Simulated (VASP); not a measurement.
Crystal: Ru.

```
CELL_PARAMETERS angstrom
2.70580 0.00000 0.00000
-1.35290 2.34329 0.00000
0.00000 0.00000 4.28190
ATOMIC_POSITIONS crystal
Ru 0.33333 0.66667 0.25000
Ru 0.66667 0.33333 0.75000
```

Program: VASP 6.6.1. Alike in all runs: task single point; no spin polarisation; cell as given; k mesh 12 × 12 × 7, shifted; cutoff (eV) 520; smearing methfessel-paxton 0.05 eV.

Question: Order these runs on this cell by their pressure, lowest first.
A. level RPBE; potentials or basis VASP PAW PBE potentials, release 64 (Ru_pv)
B. level PBE; potentials or basis VASP PAW PBE potentials, release 64 (Ru_pv)
C. level PBEsol; potentials or basis VASP PAW PBE potentials, release 64 (Ru_pv)
D. level LDA; potentials or basis VASP PAW LDA potentials, release 64 (Ru_pv)

Answer: D (-11.4 GPa), C (-6.4 GPa), B (4.4 GPa), A (8.9 GPa).

Caveats: the cell stands under tension (at least some runs); the PAW data sets were made with another functional, which shifts forces and pressure a little (at least some runs); the cell stands under pressure (at least some runs).

Wall time of the runs with 2 atoms in the input: LDA single point, 3.6 min; PBEsol single point, 3.7 min; RPBE single point, 3.7 min; PBE single point, 3.9 min. They ran on one MPI rank of Intel Xeon 6975P-C (Granite Rapids). This isn't a like-for-like benchmark. The hosts were shared with other jobs, which can slow a run.
